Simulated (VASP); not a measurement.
HfH3: single point with PBEsol

HfH3:

```
Hf H
1.0
    -1.52651    1.52651    3.03403
     1.52651   -1.52651    3.03403
     1.52651    1.52651   -3.03403
Hf H
1 3
Cartesian
  0.0000 0.0000 0.0000
  0.0000 1.5265 1.5170
  1.5265 0.0000 1.5170
  0.0000 0.0000 3.0340
```

| Property | Result |
| --- | --- |
| Program | VASP 6.6.1 |
| Task | single point |
| Functional | PBEsol |
| Potentials or basis | VASP PAW PBE potentials, release 64 (Hf_pv, H) |
| Cutoff | 520 eV |
| k mesh | 20 × 20 × 20 |
| Occupations | gaussian, width 0.1 eV |
| Spin | no spin polarisation |
| Dipole correction | no |
| Further INCAR settings | ALGO = Normal; EDIFF = 1e-07; NBANDS = 14 |

- Pressure: -5.0 GPa
- Band gap on the k mesh: zero (an odd number of electrons rules out a gap without spin polarisation)

Stress tensor (GPa, compression positive):
```
-3.78  0.00  0.00
 0.00 -3.78  0.00
 0.00  0.00 -7.41
```

Levels at points of the mesh, in eV from the Fermi level:
| k point | band 3 | band 4 | band 5 | band 6 | band 7 | band 8 | band 9 | band 10 |
| --- | --- | --- | --- | --- | --- | --- | --- | --- |
| (0.00, 0.00, 0.00) | -31.32 | -12.45 | -3.90 | -2.08 | -0.67 | 0.74 | 0.74 | 4.08 |
| (0.50, 0.00, 0.00) | -31.28 | -8.36 | -6.99 | -2.37 | -1.81 | 0.68 | 2.48 | 3.01 |
| (0.50, 0.50, 0.00) | -31.71 | -7.76 | -7.07 | -4.68 | 0.99 | 1.18 | 3.27 | 5.23 |
| (0.50, 0.50, 0.50) | -31.35 | -8.63 | -7.90 | -5.17 | 3.52 | 3.60 | 3.60 | 4.45 |

Wall time 7.4 min on 1 thread of Intel Xeon 8259CL, on a shared host, peak memory 0.37 GiB.

Caveat: the cell stands under tension; the PAW data sets were made with another functional, which shifts forces and pressure a little; spin-orbit coupling is left out, which moves the levels of the heavy elements; an odd number of electrons without spin polarisation forces a metal; a magnetic or distorted state may lie lower.
